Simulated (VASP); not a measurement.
# Te (R-3m) in VASP: single point with PBE

Aim: the single point of Te with PBE.

All numbers are computed with VASP 6.6.1; they aren't measurements. Logs are shortened: lines on timing, memory, paths and dates and some standing lists are left out, and cuts for length are marked.

### Step 1. The cell of the first run

Symmetry: R-3m, No. 166, trigonal system. Conventional cell: a = 4.612 Å, b = 4.612 Å, c = 5.073 Å, α = 90.00°, β = 90.00°, γ = 120.00°. Te (site symmetry -3m) has 12 Te at 3.15 to 4.30 Å within 4.4 Å.

### Step 2. Single point, PBE

Contents of INCAR:

```
SYSTEM = Te
PREC = Accurate
ENCUT = 500
EDIFF = 1E-6
ISMEAR = 0
SIGMA = 0.1
LREAL = .FALSE.
LASPH = .TRUE.
NELM = 120
ALGO = Normal
ISIF = 2
LWAVE = .FALSE.
LCHARG = .FALSE.
GGA = PE
NBANDS = 62
ISYM = 0
GGA_COMPAT = .FALSE.
```

Contents of KPOINTS:

```
Automatic mesh
0
G
  3 3 3
  0 0 0
```

Contents of POSCAR:

```
Te
1.0
    0.0000000000      5.3252579720      6.7638148155
   -4.6118086854     -2.6626289859      6.7638148156
    4.6118086854     -2.6626289859      6.7638148156
Te
16
Direct
    0.1250000000      0.1250000000      0.1250000000
    0.1250000000      0.6250000000      0.1250000000
    0.1250000000      0.1250000000      0.6250000000
    0.6250000000      0.1250000000      0.1250000000
    0.3750000000      0.3750000000      0.3750000000
    0.1250000000      0.6250000000      0.6250000000
    0.6250000000      0.6250000000      0.1250000000
    0.3750000000      0.8750000000      0.3750000000
    0.6250000000      0.1250000000      0.6250000000
    0.3750000000      0.3750000000      0.8750000000
    0.8750000000      0.3750000000      0.3750000000
    0.6250000000      0.6250000000      0.6250000000
    0.3750000000      0.8750000000      0.8750000000
    0.8750000000      0.8750000000      0.3750000000
    0.8750000000      0.3750000000      0.8750000000
    0.8750000000      0.8750000000      0.8750000000
```

Potentials or basis: VASP PAW PBE potentials, release 64 (Te).

On the command line:

```console
$ cat potpaw_PBE.64/Te/POTCAR > POTCAR
$ mpirun -np 1 vasp_std > vasp.out
```

OUTCAR:

```text
SYSTEM = Te
   PREC = Accurate
   ENCUT = 500
   EDIFF = 1E-6
   ISMEAR = 0
   LREAL = .FALSE.
   LASPH = .TRUE.
   NELM = 120
   ISIF = 2
   GGA = PE
   ISYM = 0

 ion  position               nearest neighbor table
   1  0.125  0.125  0.125-   8 3.15  10 3.15  14 3.15  15 3.15  11 3.15  13 3.15
   2  0.125  0.625  0.125-   5 3.15  11 3.15  13 3.15  16 3.15  14 3.15  10 3.15
   3  0.125  0.125  0.625-   5 3.15  11 3.15  13 3.15  16 3.15  15 3.15   8 3.15
   4  0.625  0.125  0.125-   8 3.15  10 3.15  14 3.15  15 3.15   5 3.15  16 3.15
   5  0.375  0.375  0.375-   2 3.15   3 3.15   7 3.15   9 3.15   4 3.15   6 3.15
   6  0.125  0.625  0.625-   8 3.15  10 3.15  14 3.15  15 3.15   5 3.15  16 3.15
[... 8 lines left out ...]
  15  0.875  0.375  0.875-   1 3.15   4 3.15   6 3.15  12 3.15   7 3.15   3 3.15
  16  0.875  0.875  0.875-   2 3.15   3 3.15   7 3.15   9 3.15   4 3.15   6 3.15

IMPORTANT INFORMATION: All symmetrisations will be switched off!
NOSYMM: (Re-)initialisation of all symmetry stuff for point group C_1.

----------------------------------------------------------------------------------------

                                     Primitive cell

  volume of cell :     498.3390

  direct lattice vectors                    reciprocal lattice vectors
     0.000000000  5.325257972  6.763814815     0.000000000  0.125189553  0.049281854
    -4.611808685 -2.662628986  6.763814816    -0.108417333 -0.062594777  0.049281854
     4.611808685 -2.662628986  6.763814816     0.108417333 -0.062594777  0.049281854

  length of vectors
     8.608574988  8.608574988  8.608574988     0.134540423  0.134540423  0.134540423

  position of ions in fractional coordinates (direct lattice)
     0.125000000  0.125000000  0.125000000
     0.125000000  0.625000000  0.125000000
     0.125000000  0.125000000  0.625000000
     0.625000000  0.125000000  0.125000000
     0.375000000  0.375000000  0.375000000
     0.125000000  0.625000000  0.625000000
[... 8 lines left out ...]
     0.875000000  0.375000000  0.875000000
     0.875000000  0.875000000  0.875000000

  ion indices of the primitive-cell ions
   primitive index   ion index
                 1           1
                 2           2
                 3           3
                 4           4
                 5           5
                 6           6
[... 8 lines left out ...]
                15          15
                16          16

----------------------------------------------------------------------------------------

 KPOINTS: Automatic mesh

Automatic generation of k-mesh.
 Grid dimensions read from file:
 generate k-points for:    3    3    3

 Generating k-lattice:

  Cartesian coordinates                     Fractional coordinates (reciprocal lattice)
     0.000000000  0.041729851  0.016427285     0.333333333  0.000000000  0.000000000
    -0.036139111 -0.020864926  0.016427285    -0.000000000  0.333333333 -0.000000000
     0.036139111 -0.020864926  0.016427285    -0.000000000 -0.000000000  0.333333333

  Length of vectors
     0.044846808  0.044846808  0.044846808

  Shift w.r.t. Gamma in fractional coordinates (k-lattice)
     0.000000000  0.000000000  0.000000000

 Subroutine IBZKPT returns following result:
 ===========================================

 Found     14 irreducible k-points:

 Following reciprocal coordinates:
            Coordinates               Weight
  0.000000  0.000000  0.000000      1.000000
  0.333333 -0.000000 -0.000000      2.000000
  0.000000  0.333333 -0.000000      2.000000
  0.000000 -0.000000  0.333333      2.000000
  0.333333  0.333333 -0.000000      2.000000
 -0.333333  0.000000 -0.333333      2.000000
  0.000000  0.333333  0.333333      2.000000
 -0.333333  0.333333 -0.000000      2.000000
  0.333333  0.000000 -0.333333      2.000000
  0.000000 -0.333333  0.333333      2.000000
  0.333333  0.333333  0.333333      2.000000
 -0.333333  0.333333  0.333333      2.000000
  0.333333 -0.333333  0.333333      2.000000
  0.333333  0.333333 -0.333333      2.000000
   k-points           NKPTS =     14   k-points in BZ     NKDIM =     14   number of bands    NBANDS=     62
   number of dos      NEDOS =    301   number of ions     NIONS =     16
   total plane-waves  NPLWV = 262144
   dimension x,y,z NGX =    64 NGY =   64 NGZ =   64
   dimension x,y,z NGXF=   128 NGYF=  128 NGZF=  128
   ions per type =              16
   NGX,Y,Z   is equivalent  to a cutoff of  12.36, 12.36, 12.36 a.u.
   NGXF,Y,Z  is equivalent  to a cutoff of  24.72, 24.72, 24.72 a.u.
 SYSTEM =  Te
   PREC   = accura    normal or accurate (medium, high low for compatibility)
   ISTART =      0    job   : 0-new  1-cont  2-samecut
   ICHARG =      2    charge: 1-file 2-atom 10-const
   ISPIN  =      1    spin polarized calculation?
   LNONCOLLINEAR =      F non collinear calculations
   LSORBIT =      F    spin-orbit coupling
   LASPH  =      T    aspherical Exc in radial PAW
   ENCUT  =  500.0 eV  36.75 Ry    6.06 a.u.  15.70 15.70 15.70*2*pi/ulx,y,z
   NELM   =    120;   NELMIN=  2; NELMDL= -5     # of ELM steps
   EDIFF  = 0.1E-05   stopping-criterion for ELM
   LREAL  =      F    real-space projection
   EDIFFG = 0.1E-04   stopping-criterion for IOM
   NSW    =      0    number of steps for IOM
   IBRION =     -1    ionic relax: 0-MD 1-quasi-New 2-CG
   NFREE  =      0    steps in history (QN), initial steepest desc. (CG)
   ISIF   =      2    stress and relaxation
   ISYM   =      0    0-nonsym 1-usesym 2-fastsym
   POTIM  = 0.5000    time-step for ionic-motion
   TEBEG  =    0.0;   TEEND  =   0.0 temperature during run
   PSTRESS=    0.0 pullay stress
   NELECT =      96.0000    total number of electrons
   NUPDOWN=      -1.0000    fix difference up-down
   EMIN   =  10.00;   EMAX   =-10.00  energy-range for DOS
   EFERMI =   0.00;   METHOD = LEGACY
   ISMEAR =     0;   SIGMA  =   0.10  broadening in eV -4-tet -1-fermi 0-gaus
   EFERMI_NEDOS =   21; number of points for ismear=-14 and -15
   IALGO  =     38    algorithm
   IMIX   =      4    mixing-type and parameters
     AMIX     =   0.40;   BMIX     =  1.00
     AMIX_MAG =   1.60;   BMIX_MAG =  1.00
  volume/ion in A,a.u.               =      31.15       210.18
  Fermi-wavevector in a.u.,A,eV,Ry     =   0.945490  1.786717 12.162947  0.893951
  Thomas-Fermi vector in A             =   2.073397
   LORBIT       =      0    0 simple, 1 ext, 2 COOP (PROOUT), +10 PAW based schemes
   GGA     = PE    functional components
   LHFCALC =     F    Hartree Fock is set to
   AEXX    =    0.0000 exact exchange contribution
   IVDW    =     0    specifies the selected vdW correction
   LEPSILON=     F    determine dielectric tensor
   LRPA    =     F    only Hartree local field effects (RPA)
 non-spin polarized calculation
 Gauss-broadening in eV      SIGMA  =   0.10
  energy-cutoff  :      500.00
  volume of cell :      498.34
 maximum number of plane-waves:     12665
   NGX = 31   NGY = 31   NGZ = 31

 number of electron      95.9999994 magnetization

 Free energy of the ion-electron system (eV)
  ---------------------------------------------------
  ext. energy  EPLUGINS =         0.00000000
  ---------------------------------------------------
  free energy    TOTEN  =       -49.36426783 eV

  energy without entropy =      -49.31612644  energy(sigma->0) =      -49.34019713

 E-fermi :   7.0756     XC(G=0):  -9.5045

 val. band max:        7.0238982086   @ k =   0.3333  -0.3333   0.3333
 cond. band min:       7.1121844026   @ k =   0.3333   0.3333   0.3333
 fundamental gap:      0.0882861940
 Fermi energy:         7.0755652011

 k-point     1 :       0.0000    0.0000    0.0000
  band No.  band energies     occupation
      1      -6.8834      2.00000
      2      -5.0082      2.00000
      3      -5.0082      2.00000
      4      -5.0082      2.00000
      5      -4.7233      2.00000
      6      -4.7233      2.00000
[... 52 lines left out ...]
     59       9.5462      0.00000
     60       9.5462      0.00000

 k-point     2 :       0.3333   -0.0000   -0.0000
  band No.  band energies     occupation
      1      -6.6317      2.00000
      2      -5.8926      2.00000
      3      -5.0393      2.00000
      4      -5.0393      2.00000
      5      -5.0040      2.00000
      6      -5.0040      2.00000
[... 52 lines left out ...]
     59       8.6581      0.00000
     60       9.1615      0.00000

 k-point     3 :       0.0000    0.3333   -0.0000
  band No.  band energies     occupation
      1      -6.6317      2.00000
      2      -5.8926      2.00000
      3      -5.0393      2.00000
      4      -5.0393      2.00000
      5      -5.0040      2.00000
      6      -5.0040      2.00000
[... 629 lines left out ...]
      6      -4.4269      2.00000
[... 52 lines left out ...]
     59       9.3128      0.00000
     60       9.5985      0.00000

 k-point    14 :       0.3333    0.3333   -0.3333
  band No.  band energies     occupation
      1      -6.1643      2.00000
      2      -6.0088      2.00000
      3      -5.9086      2.00000
      4      -5.3653      2.00000
      5      -5.3653      2.00000
      6      -4.4269      2.00000
[... 52 lines left out ...]
     59       9.3128      0.00000
     60       9.5985      0.00000
 [bands above 60 left out]

------------------------ aborting loop because EDIFF is reached ----------------------------------------

  FORCE on cell =-STRESS in cart. coord.  units (eV):
  Direction    XX          YY          ZZ          XY          YZ          ZX
  --------------------------------------------------------------------------------------
  -------------------------------------------------------------------------------------
  Total        6.7613993      6.7613587      9.7036044      0.0000099      0.0000069      0.0000131
  in kB       21.7381345     21.7380038     31.1974263      0.0000318      0.0000222      0.0000421
  external PRESSURE =      24.8911882 kB  Pullay stress =       0.0000000 kB

 VOLUME and BASIS-vectors are now :
 -----------------------------------------------------------------------------
  energy-cutoff  :      500.00
  volume of cell :      498.34
      direct lattice vectors                 reciprocal lattice vectors
     0.000000000  5.325257972  6.763814815     0.000000000  0.125189553  0.049281854
    -4.611808685 -2.662628986  6.763814816    -0.108417333 -0.062594777  0.049281854
     4.611808685 -2.662628986  6.763814816     0.108417333 -0.062594777  0.049281854

 POSITION                                       TOTAL-FORCE (eV/Angst)
 -----------------------------------------------------------------------------------
      0.00000      0.00000      2.53643         0.000004      0.000004     -0.000003
     -2.30590     -1.33131      5.91834        -0.000013     -0.000004      0.000002
      2.30590     -1.33131      5.91834         0.000014      0.000007     -0.000000
      0.00000      2.66263      5.91834         0.000001     -0.000001     -0.000004
      0.00000      0.00000      7.60929         0.000010      0.000008     -0.000001
      0.00000     -2.66263      9.30025         0.000002      0.000002      0.000014
[... 8 lines left out ...]
      2.30590      1.33131     14.37311         0.000004     -0.000000     -0.000026
      0.00000      0.00000     17.75501        -0.000006     -0.000009      0.000010
 -----------------------------------------------------------------------------------
    total drift:                                0.000000     -0.000001     -0.000000

  FREE ENERGIE OF THE ION-ELECTRON SYSTEM (eV)
  ---------------------------------------------------
  free  energy   TOTEN  =       -49.3642678271 eV

  energy  without entropy=      -49.3161264361  energy(sigma->0) =      -49.34019713
```

It took 8.4 min on 1 thread of AMD EPYC 7R43 (Zen 3), shared host; peak memory 0.62 GiB.

Results:

- Free energy: -49.3643 eV
- Pressure: 2.5 GPa
- Band gap on the k mesh: zero (bands 48 and 49 overlap by 1.55 eV)

Stress tensor (GPa, compression positive):
```
2.17 0.00 0.00
0.00 2.17 0.00
0.00 0.00 3.12
```

Levels at points of the mesh, in eV from the Fermi level:
| k point | band 44 | band 45 | band 46 | band 47 | band 48 | band 49 | band 50 | band 51 | band 52 | band 53 |
| --- | --- | --- | --- | --- | --- | --- | --- | --- | --- | --- |
| (0.00, 0.00, 0.00) | -1.91 | -1.91 | -1.91 | -1.31 | -1.31 | -1.31 | -1.31 | -1.31 | -1.31 | 0.97 |

Caveat: spin-orbit coupling is left out, which moves the levels of the heavy elements.

The gap in the log of VASP goes by the Fermi energy; the results here count the filled bands.